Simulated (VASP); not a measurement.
# SrO (I4/mmm) in VASP: a series of runs

Runs on SrO. Level: LDA. Tasks: single point.

Everything below comes from runs of VASP 6.6.1. Logs are shortened: lines on timing, memory, paths and dates and some standing lists are left out, and cuts for length are marked.

### Step 1. The cell of the first run

The structure is tetragonal, space group I4/mmm (No. 139). The conventional cell has a = 3.589 Å, b = 3.589 Å, c = 5.014 Å, α = 90.00°, β = 90.00°, γ = 90.00°. Sr (site symmetry 4/mmm) has 6 O at 2.51 to 2.54 Å within 3.3 Å. O (site symmetry 4/mmm) has 6 Sr at 2.51 to 2.54 Å within 3.3 Å.

### Step 2. Single point, LDA

The input, INCAR:

```
PREC = Accurate ; ENCUT = 600
EDIFF = 1E-6 ; ISMEAR = 0
SIGMA = 0.01 ; LREAL = False
LASPH = True ; NELM = 120
ALGO = Normal ; ISIF = 2
LWAVE = False ; LCHARG = False
NBANDS = 15 ; GGA_COMPAT = False
```

The input, KPOINTS:

```
Automatic mesh
0
Gamma
  6 6 6
```

The input, POSCAR:

```
SrO
1.0
    0.0000000000      2.5375029651      2.5070206716
    2.5375029651      0.0000000000      2.5070206716
    2.5375029651      2.5375029651      0.0000000000
Sr O
1 1
Direct
    0.0000000000      0.0000000000      0.0000000000
    0.5000000000      0.5000000000      0.5000000000
```

Potentials or basis: VASP PAW LDA potentials, release 64 (Sr_sv, O).

The run is started by

```
$ cat potpaw_LDA.64/Sr_sv/POTCAR potpaw_LDA.64/O/POTCAR > POTCAR
$ mpirun -np 1 vasp_std > vasp.out
```

OUTCAR:

```text
PREC = Accurate
   ENCUT = 600
   EDIFF = 1E-6
   ISMEAR = 0
   LREAL = False
   LASPH = True
   NELM = 120
   ISIF = 2

 ion  position               nearest neighbor table
   1  0.000  0.000  0.000-   2 2.51   2 2.51   2 2.54   2 2.54   2 2.54   2 2.54
   2  0.500  0.500  0.500-   1 2.51   1 2.51   1 2.54   1 2.54   1 2.54   1 2.54

  LATTYP: Found a body centered tetragonal cell.
 ALAT       =     3.5885711078
 C/A-ratio  =     1.3972250215

  Lattice vectors:

 A1 = (   0.0000000000,  -2.5375029651,  -2.5070206716)
 A2 = (   0.0000000000,   2.5375029651,  -2.5070206716)
 A3 = (   2.5375029651,   0.0000000000,   2.5070206716)

Analysis of symmetry for initial positions (statically):
=====================================================================
 Subroutine PRICEL returns:
 Original cell was already a primitive cell.

 Routine SETGRP: Setting up the symmetry group for a
 body centered tetragonal supercell.

 Subroutine GETGRP returns: Found 16 space group operations
 (whereof 16 operations were pure point group operations)
 out of a pool of 16 trial point group operations.

The static configuration has the point symmetry D_4h.

Analysis of symmetry for dynamics (positions and initial velocities):
=====================================================================
 Subroutine PRICEL returns:
 Original cell was already a primitive cell.

 Routine SETGRP: Setting up the symmetry group for a
 body centered tetragonal supercell.

 Subroutine GETGRP returns: Found 16 space group operations
 (whereof 16 operations were pure point group operations)
 out of a pool of 16 trial point group operations.

The dynamic configuration has the point symmetry D_4h.

 Subroutine INISYM returns: Found 16 space group operations
 (whereof 16 operations are pure point group operations),
 and found     1 'primitive' translations

----------------------------------------------------------------------------------------

                                     Primitive cell

  volume of cell :      32.2850

  direct lattice vectors                    reciprocal lattice vectors
     0.000000000  2.537502965  2.507020672    -0.197044105  0.197044105  0.199439919
     2.537502965  0.000000000  2.507020672     0.197044105 -0.197044105  0.199439919
     2.537502965  2.537502965  0.000000000     0.197044105  0.197044105 -0.199439919

  length of vectors
     3.567081993  3.567081993  3.588571108     0.342679208  0.342679208  0.342679208

  position of ions in fractional coordinates (direct lattice)
     0.000000000  0.000000000  0.000000000
     0.500000000  0.500000000  0.500000000

  ion indices of the primitive-cell ions
   primitive index   ion index
                 1           1
                 2           2

----------------------------------------------------------------------------------------

 KPOINTS: Automatic mesh

Automatic generation of k-mesh.
 Grid dimensions read from file:
 generate k-points for:    6    6    6

 Generating k-lattice:

  Cartesian coordinates                     Fractional coordinates (reciprocal lattice)
    -0.032840684  0.032840684  0.033239987     0.166666667 -0.000000000  0.000000000
     0.032840684 -0.032840684  0.033239987    -0.000000000  0.166666667  0.000000000
     0.032840684  0.032840684 -0.033239987     0.000000000  0.000000000  0.166666667

  Length of vectors
     0.057113201  0.057113201  0.057113201

  Shift w.r.t. Gamma in fractional coordinates (k-lattice)
     0.000000000  0.000000000  0.000000000

 Subroutine IBZKPT returns following result:
 ===========================================

 Found     30 irreducible k-points:

 Following reciprocal coordinates:
            Coordinates               Weight
  0.000000  0.000000  0.000000      1.000000
  0.166667  0.000000  0.000000      8.000000
  0.333333  0.000000  0.000000      8.000000
  0.500000  0.000000  0.000000      4.000000
  0.166667  0.166667  0.000000      2.000000
  0.333333  0.166667  0.000000      8.000000
[... 16 lines left out ...]
  0.333333  0.000000  0.333333      4.000000
  0.500000  0.000000  0.333333     16.000000
 [... further k-points ...]
   k-points           NKPTS =     30   k-points in BZ     NKDIM =     30   number of bands    NBANDS=     15
   number of dos      NEDOS =    301   number of ions     NIONS =      2
   total plane-waves  NPLWV =  23520
   dimension x,y,z NGX =    28 NGY =   28 NGZ =   30
   dimension x,y,z NGXF=    56 NGYF=   56 NGZF=   60
   ions per type =               1   1
   NGX,Y,Z   is equivalent  to a cutoff of  13.05, 13.05, 13.90 a.u.
   NGXF,Y,Z  is equivalent  to a cutoff of  26.10, 26.10, 27.80 a.u.
 SYSTEM =  unknown system
   PREC   = accura    normal or accurate (medium, high low for compatibility)
   ISTART =      0    job   : 0-new  1-cont  2-samecut
   ICHARG =      2    charge: 1-file 2-atom 10-const
   ISPIN  =      1    spin polarized calculation?
   LNONCOLLINEAR =      F non collinear calculations
   LSORBIT =      F    spin-orbit coupling
   LASPH  =      T    aspherical Exc in radial PAW
   ENCUT  =  600.0 eV  44.10 Ry    6.64 a.u.   7.12  7.12  7.17*2*pi/ulx,y,z
   NELM   =    120;   NELMIN=  2; NELMDL= -5     # of ELM steps
   EDIFF  = 0.1E-05   stopping-criterion for ELM
   LREAL  =      F    real-space projection
   EDIFFG = 0.1E-04   stopping-criterion for IOM
   NSW    =      0    number of steps for IOM
   IBRION =     -1    ionic relax: 0-MD 1-quasi-New 2-CG
   NFREE  =      0    steps in history (QN), initial steepest desc. (CG)
   ISIF   =      2    stress and relaxation
   ISYM   =      2    0-nonsym 1-usesym 2-fastsym
   POTIM  = 0.5000    time-step for ionic-motion
   TEBEG  =    0.0;   TEEND  =   0.0 temperature during run
   PSTRESS=    0.0 pullay stress
   NELECT =      16.0000    total number of electrons
   NUPDOWN=      -1.0000    fix difference up-down
   EMIN   =  10.00;   EMAX   =-10.00  energy-range for DOS
   EFERMI =   0.00;   METHOD = LEGACY
   ISMEAR =     0;   SIGMA  =   0.01  broadening in eV -4-tet -1-fermi 0-gaus
   EFERMI_NEDOS =   21; number of points for ismear=-14 and -15
   IALGO  =     38    algorithm
   IMIX   =      4    mixing-type and parameters
     AMIX     =   0.40;   BMIX     =  1.00
     AMIX_MAG =   1.60;   BMIX_MAG =  1.00
  volume/ion in A,a.u.               =      16.14       108.94
  Fermi-wavevector in a.u.,A,eV,Ry     =   1.295531  2.448199 22.836027  1.678401
  Thomas-Fermi vector in A             =   2.427045
   LORBIT       =      0    0 simple, 1 ext, 2 COOP (PROOUT), +10 PAW based schemes
   GGA     = CA    functional components
   LHFCALC =     F    Hartree Fock is set to
   AEXX    =    0.0000 exact exchange contribution
   IVDW    =     0    specifies the selected vdW correction
   LEPSILON=     F    determine dielectric tensor
   LRPA    =     F    only Hartree local field effects (RPA)
 non-spin polarized calculation
 Gauss-broadening in eV      SIGMA  =   0.01
  energy-cutoff  :      600.00
  volume of cell :       32.29
 maximum number of plane-waves:      1094
   NGX = 15   NGY = 15   NGZ = 15

 number of electron      15.9999999 magnetization

 Free energy of the ion-electron system (eV)
  ---------------------------------------------------
  ext. energy  EPLUGINS =         0.00000000
  ---------------------------------------------------
  free energy    TOTEN  =       -13.38542674 eV

  energy without entropy =      -13.38542674  energy(sigma->0) =      -13.38542674

 E-fermi :   1.7765     XC(G=0): -10.7706

 val. band max:        1.6373696923   @ k =   0.0000   0.0000   0.0000
 cond. band min:       4.6250822152   @ k =   0.5000   0.5000   0.0000
 fundamental gap:      2.9877125229
 Fermi energy:         1.7764774208

 k-point     1 :       0.0000    0.0000    0.0000
  band No.  band energies     occupation
      1     -30.3169      2.00000
      2     -13.2253      2.00000
      3     -11.9830      2.00000
      4     -11.9830      2.00000
      5     -11.9805      2.00000
      6       1.5826      2.00000
      7       1.5826      2.00000
      8       1.6374      2.00000
      9       5.7718      0.00000
     10       7.7785      0.00000
     11       7.7785      0.00000
     12       7.8768      0.00000
     13      10.0688      0.00000
     14      10.2496      0.00000
     15      14.2768      0.00000

 k-point     2 :       0.1667    0.0000    0.0000
  band No.  band energies     occupation
      1     -30.2722      2.00000
      2     -13.8589      2.00000
      3     -12.0106      2.00000
      4     -12.0027      2.00000
      5     -11.4510      2.00000
      6       0.8229      2.00000
      7       1.2180      2.00000
      8       1.2451      2.00000
      9       6.9693      0.00000
     10       7.5972      0.00000
     11       8.3623      0.00000
     12       8.4127      0.00000
     13      10.8339      0.00000
     14      11.0252      0.00000
     15      16.0737      0.00000

 k-point     3 :       0.3333    0.0000    0.0000
  band No.  band energies     occupation
      1     -30.1811      2.00000
      2     -14.6468      2.00000
      3     -12.0646      2.00000
      4     -12.0443      2.00000
      5     -10.8689      2.00000
      6      -0.2886      2.00000
      7       0.6016      2.00000
      8       0.6099      2.00000
      9       7.8400      0.00000
     10       9.1471      0.00000
     11       9.7857      0.00000
     12       9.8078      0.00000
     13      12.5447      0.00000
     14      12.7339      0.00000
     15      17.9781      0.00000
[... 343 lines left out ...]
 k-point    23 :       0.3333    0.0000    0.3333
  band No.  band energies     occupation
      1     -30.1427      2.00000
      2     -14.0118      2.00000
      3     -12.3270      2.00000
      4     -12.3072      2.00000
      5     -11.8775      2.00000
      6       0.4580      2.00000
      7       1.4689      2.00000
      8       1.5355      2.00000
      9       5.2063      0.00000
     10       8.7189      0.00000
     11      11.5455      0.00000
     12      11.6131      0.00000
     13      11.6269      0.00000
     14      12.4623      0.00000
     15      18.7860      0.00000

 k-point    24 :       0.5000    0.0000    0.3333
  band No.  band energies     occupation
      1     -30.0976      2.00000
      2     -14.0157      2.00000
      3     -12.7645      2.00000
      4     -12.3400      2.00000
      5     -11.7858      2.00000
      6       0.8549      2.00000
      7       1.0966      2.00000
      8       1.2512      2.00000
      9       5.5965      0.00000
     10       9.8278      0.00000
     11      10.9478      0.00000
     12      12.1327      0.00000
     13      12.7889      0.00000
     14      14.3437      0.00000
     15      15.7673      0.00000

 [... further k-points ...]
[... 5 lines left out ...]
  --------------------------------------------------------------------------------------
  -------------------------------------------------------------------------------------
  Total        0.1395412      0.1395412      0.5665064      0.0000000      0.0000000      0.0000000
  in kB        6.9248748      6.9248748     28.1134665      0.0000000      0.0000000      0.0000000
  external PRESSURE =      13.9877387 kB  Pullay stress =       0.0000000 kB

 VOLUME and BASIS-vectors are now :
 -----------------------------------------------------------------------------
  energy-cutoff  :      600.00
  volume of cell :       32.29
      direct lattice vectors                 reciprocal lattice vectors
     0.000000000  2.537502965  2.507020672    -0.197044105  0.197044105  0.199439919
     2.537502965  0.000000000  2.507020672     0.197044105 -0.197044105  0.199439919
     2.537502965  2.537502965  0.000000000     0.197044105  0.197044105 -0.199439919

 POSITION                                       TOTAL-FORCE (eV/Angst)
 -----------------------------------------------------------------------------------
      0.00000      0.00000      0.00000        -0.000000     -0.000000      0.000000
      2.53750      2.53750      2.50702         0.000000      0.000000      0.000000
 -----------------------------------------------------------------------------------
    total drift:                                0.000000      0.000000      0.000000

  FREE ENERGIE OF THE ION-ELECTRON SYSTEM (eV)
  ---------------------------------------------------
  free  energy   TOTEN  =       -13.3854267414 eV

  energy  without entropy=      -13.3854267414  energy(sigma->0) =      -13.38542674
```

Wall time 16 s (1 thread of Intel Xeon (Emerald Rapids), shared host); peak memory 0.15 GiB.

Results:

```
Free energy            : -13.3854 eV
Pressure               : 1.4 GPa
Band gap on the k mesh : 2.99 eV (least direct gap 3.07 eV)
```

Stress tensor (GPa, compression positive):
```
0.69 0.00 0.00
0.00 0.69 0.00
0.00 0.00 2.81
```

A k mesh can miss the band edges.

### Step 3. Single point, LDA

The input, INCAR:

```
SYSTEM = SrO
PREC = Accurate
ENCUT = 600
EDIFF = 1E-6
ISMEAR = 0
SIGMA = 0.01
LREAL = .False.
LASPH = .True.
NELM = 120
ALGO = Normal
ISIF = 2
LWAVE = .False.
LCHARG = .False.
NBANDS = 15
GGA_COMPAT = .False.
```

The input, KPOINTS:

```
regular mesh
0
Gamma
  6 6 6
  0 0 0
```

POSCAR is that of step 2.

Potentials or basis: VASP PAW LDA potentials, release 64 (Sr_sv, O).

The run is started by

```
$ cat potpaw_LDA.64/Sr_sv/POTCAR potpaw_LDA.64/O/POTCAR > POTCAR
$ mpirun -np 1 vasp_std > vasp.out
```

Wall time 10 s (1 thread of Intel Xeon 8481C, shared host); peak memory 0.15 GiB.

It converged, with:

```yaml
Free_energy: -13.3854 eV
Pressure: 1.4 GPa
Band_gap_on_the_k_mesh: 2.99 eV (least direct gap 3.07 eV)
```

Stress tensor (GPa, compression positive):
```
0.69 0.00 0.00
0.00 0.69 0.00
0.00 0.00 2.81
```

Levels at points of the mesh, in eV from the valence-band top:
```csv
k point,band 6,band 7,band 8,band 9,band 10,band 11
"(0.00, 0.00, 0.00)",-0.05,-0.05,0.00,4.13,6.14,6.14
"(0.50, 0.00, 0.00)",-2.38,-1.30,-1.30,6.63,8.64,9.05
"(0.50, 0.50, 0.00)",-0.30,-0.10,-0.10,2.99,8.13,10.49
"(0.50, 0.00, 0.50)",-0.39,-0.11,-0.04,3.03,8.12,10.50
```

A k mesh can miss the band edges.

### Step 4. Single point, LDA (strained cell)

The input, INCAR:

```
ALGO = Normal
EDIFF = 1E-6
ENCUT = 600
GGA_COMPAT = False
ISIF = 2
ISMEAR = 0
LASPH = True
LCHARG = True
LELF = True
LREAL = False
LVHAR = True
LWAVE = False
NBANDS = 15
NELM = 120
PREC = Accurate
SIGMA = 0.02
```

The input, KPOINTS:

```
k-points
0
Gamma
  6 6 6
```

The input, POSCAR:

```
SrO
1.0
    0.0000000000      2.5366633203      2.5070206716
    2.5366633203      0.0000000000      2.5070206716
    2.5366633203      2.5366633203      0.0000000000
Sr O
1 1
Direct
    0.0000000000      0.0000000000      0.0000000000
    0.5000000000      0.5000000000      0.5000000000
```

Potentials or basis: VASP PAW LDA potentials, release 64 (Sr_sv, O).

The run is started by

```
$ cat potpaw_LDA.64/Sr_sv/POTCAR potpaw_LDA.64/O/POTCAR > POTCAR
$ mpirun -np 1 vasp_std > vasp.out
```

OUTCAR:

```text
EDIFF = 1E-6
   ENCUT = 600
   ISIF = 2
   ISMEAR = 0
   LASPH = True
   LREAL = False
   NELM = 120
   PREC = Accurate

 ion  position               nearest neighbor table
   1  0.000  0.000  0.000-   2 2.51   2 2.51   2 2.54   2 2.54   2 2.54   2 2.54
   2  0.500  0.500  0.500-   1 2.51   1 2.51   1 2.54   1 2.54   1 2.54   1 2.54

  LATTYP: Found a body centered tetragonal cell.
 ALAT       =     3.5873836707
 C/A-ratio  =     1.3976875081

  Lattice vectors:

 A1 = (   0.0000000000,  -2.5366633203,  -2.5070206716)
[... 610 lines left out ...]
     11      10.9567      0.00000
     12      12.1403      0.00000
     13      12.7973      0.00000
     14      14.3548      0.00000
     15      15.7803      0.00000

 [... further k-points ...]
[... 5 lines left out ...]
  --------------------------------------------------------------------------------------
  -------------------------------------------------------------------------------------
  Total        0.1572133      0.1572133      0.5735238      0.0000000     -0.0000000      0.0000000
  in kB        7.8070363      7.8070363     28.4805537      0.0000000     -0.0000000      0.0000000
  external PRESSURE =      14.6982088 kB  Pullay stress =       0.0000000 kB

 VOLUME and BASIS-vectors are now :
 -----------------------------------------------------------------------------
  energy-cutoff  :      600.00
  volume of cell :       32.26
      direct lattice vectors                 reciprocal lattice vectors
     0.000000000  2.536663320  2.507020672    -0.197109327  0.197109327  0.199439919
     2.536663320  0.000000000  2.507020672     0.197109327 -0.197109327  0.199439919
     2.536663320  2.536663320  0.000000000     0.197109327  0.197109327 -0.199439919

 POSITION                                       TOTAL-FORCE (eV/Angst)
 -----------------------------------------------------------------------------------
      0.00000      0.00000      0.00000         0.000000     -0.000000      0.000000
      2.53666      2.53666      2.50702         0.000000      0.000000      0.000000
 -----------------------------------------------------------------------------------
    total drift:                                0.000000      0.000000      0.000000

  FREE ENERGIE OF THE ION-ELECTRON SYSTEM (eV)
  ---------------------------------------------------
  free  energy   TOTEN  =       -13.3853173573 eV

  energy  without entropy=      -13.3853173573  energy(sigma->0) =      -13.38531736
```

OSZICAR:

```text
N       E                     dE             d eps       ncg     rms          rms(c)
DAV:   1     0.775896061946E+02    0.77590E+02   -0.92948E+03   900   0.118E+03
DAV:   2    -0.121891836474E+02   -0.89779E+02   -0.82257E+02  1253   0.247E+02
DAV:   3    -0.155168091288E+02   -0.33276E+01   -0.33113E+01  1149   0.428E+01
DAV:   4    -0.155850658742E+02   -0.68257E-01   -0.68251E-01  1177   0.586E+00
DAV:   5    -0.155864174512E+02   -0.13516E-02   -0.13516E-02  1132   0.673E-01    0.191E+01
DAV:   6    -0.136016620108E+02    0.19848E+01   -0.62356E+00   914   0.198E+01    0.230E+01
DAV:   7    -0.134343476749E+02    0.16731E+00   -0.31402E-01  1068   0.502E+00    0.128E+01
DAV:   8    -0.133844674694E+02    0.49880E-01   -0.13115E-01  1208   0.326E+00    0.148E+00
DAV:   9    -0.133853840176E+02   -0.91655E-03   -0.55104E-03  1424   0.439E-01    0.338E-01
DAV:  10    -0.133853000554E+02    0.83962E-04   -0.18551E-04  1012   0.137E-01    0.179E-01
DAV:  11    -0.133853160558E+02   -0.16000E-04   -0.67778E-05  1096   0.805E-02    0.200E-02
DAV:  12    -0.133853173291E+02   -0.12734E-05   -0.43982E-06  1026   0.175E-02    0.519E-03
DAV:  13    -0.133853173573E+02   -0.28175E-07   -0.18206E-07   506   0.445E-03
   1 F= -.13385317E+02 E0= -.13385317E+02  d E =-.487879E-27
```

Wall time 16 s (1 thread of Intel Xeon 8481C, shared host); peak memory 0.15 GiB.

Results:

| Item | Value |
| --- | --- |
| Free energy | -13.3853 eV |
| Pressure | 1.5 GPa |
| Band gap on the k mesh | 2.99 eV (least direct gap 3.07 eV) |

Stress tensor (GPa, compression positive):
```
0.78 0.00 0.00
0.00 0.78 0.00
0.00 0.00 2.85
```

Levels at points of the mesh, in eV from the valence-band top:
| k point | band 5 | band 6 | band 7 | band 8 | band 9 | band 10 | band 11 | band 12 |
| --- | --- | --- | --- | --- | --- | --- | --- | --- |
| (0.00, 0.00, 0.00) | -13.61 | -0.05 | -0.05 | 0.00 | 4.14 | 6.14 | 6.14 | 6.24 |
| (0.50, 0.00, 0.00) | -12.29 | -2.38 | -1.30 | -1.30 | 6.63 | 8.65 | 9.06 | 9.08 |
| (0.50, 0.50, 0.00) | -14.08 | -0.30 | -0.10 | -0.10 | 2.99 | 8.13 | 10.49 | 10.63 |
| (0.50, 0.00, 0.50) | -14.05 | -0.39 | -0.10 | -0.04 | 3.03 | 8.13 | 10.50 | 10.59 |

Caveat: the cell differs from its parent crystal (strained cell). A k mesh can miss the band edges.
